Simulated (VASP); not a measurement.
The system is MgSe.

```xyz
2
Lattice="0.0000 2.9735 2.9735 2.9735 0.0000 2.9735 2.9735 2.9735 0.0000" Properties=species:S:1:pos:R:3 pbc="T T T"
Mg    0.0000    0.0000    0.0000
Se    1.4868    1.4868    1.4868
```

Base run:

| Property | Result |
| --- | --- |
| Program | VASP 6.6.1 |
| Functional | r2SCAN |
| Potentials or basis | VASP PAW PBE potentials, release 64 (Mg, Se) |
| Cutoff | 660 eV |
| k mesh | 6 × 6 × 6 |
| Occupations | gaussian, width 0.01 eV |
| Spin | no spin polarisation |

Its results: band gap on the k mesh 3.32 eV; pressure -0.2 GPa.

Task: The run is repeated on the same cell with these changes: functional from r2SCAN to PBE0; cutoff from 660 eV to 520 eV. What comes out?

Result: Band gap on the k mesh 4.27 eV; pressure -0.1 GPa.

Caveats: the structure was generated, so it needn't be the stable form of MgSe; the PAW data sets were made with another functional, which shifts forces and pressure a little.

Wall-clock times with 2 atoms in the input: r2SCAN single point, 88 s; PBE0 single point, 18 min. They ran on one MPI rank of AMD EPYC 7R13 (Zen 3). Launch command: `mpirun -np 1 vasp_std > vasp.out`. Each time covers all that its run computed. The hosts were shared with other jobs.
